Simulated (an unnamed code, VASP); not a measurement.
## V: VASP beside the unnamed code

```xyz
1
Lattice="2.4634 0.0000 0.0000 0.0000 2.4634 0.0000 0.0000 0.0000 2.4634" Properties=species:S:1:pos:R:3 pbc="T T T"
V     0.0000    0.0000    0.0000
```

Alike in both runs: functional revPBE; k mesh 13 × 13 × 13; occupations fermi-dirac, width 0.1 eV; no spin polarisation.

The unnamed code relaxed the structure, and its values are those at the end. VASP's run is a single point on that final structure, the one shown.

|  | VASP | unnamed code |
| --- | --- | --- |
| version | VASP 6.6.1 | unnamed code |
| potentials or method | VASP PAW PBE potentials, release 64 (V_sv) | plane waves (420 eV) with PAW, scalar-relativistic |
| plane-wave cutoff (eV) | 500 | 420 |
| valence electrons in the cell | 13 | 13 |

VASP gave:

* pressure (GPa): 0.2

Which values does the unnamed code return?

Pressure (GPa): 0.0.

VASP's potentials were made for PBE, not for revPBE.

Time and hardware:

- unnamed code: 1.1 s of wall time on 2 threads of an Intel Xeon 6975P-C (Granite Rapids), started by `dft run input.yaml --threads 2 --pin off --max-ram 5120MiB --backend cpu --events-out ev --progress --plain --runs-dir out`.

Each time is that of a single run on a shared host, so it is rough. The unnamed code's time covers its whole relaxation, of 3 steps. The unnamed code was a development build.
